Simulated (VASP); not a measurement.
A run of VASP 6.6.1:

INCAR

```
SYSTEM = GaP
ALGO = Normal
EDIFF = 1E-6
ENCUT = 500
GGA = PE
GGA_COMPAT = .FALSE.
ISIF = 2
ISMEAR = 0
LASPH = .TRUE.
LCHARG = .FALSE.
LREAL = .FALSE.
LWAVE = .FALSE.
NBANDS = 16
NELM = 120
PREC = Accurate
SIGMA = 0.01
```

KPOINTS

```
k-points
0
G
  4 4 4
  0 0 0
```

The input POSCAR:

```
GaP
1.0
    0.0262915783      2.7244368729      2.7244368729
    2.7244368729      0.0262915783      2.7244368729
    2.7244368729      2.7244368729      0.0262915783
Ga P
1 1
Direct
    0.0006548888      0.0006548888      0.0006548888
    0.2493451112      0.2493451112      0.2493451112
```

Potentials or basis: VASP PAW PBE potentials, release 64 (Ga_d, P).

Run with:

```bash
$ cat potpaw_PBE.64/Ga_d/POTCAR potpaw_PBE.64/P/POTCAR > POTCAR
$ mpirun -np 1 vasp_std > vasp.out
```

Hardware: 1 thread of AMD EPYC 9R45 (Zen 5), on a shared host.

Question: How long does it take, and how much memory?

Answer: It took 9.4 s on 1 thread of AMD EPYC 9R45 (Zen 5), with other jobs on the host, peak memory 0.12 GiB. Counts: scf iterations 12, k points 13.
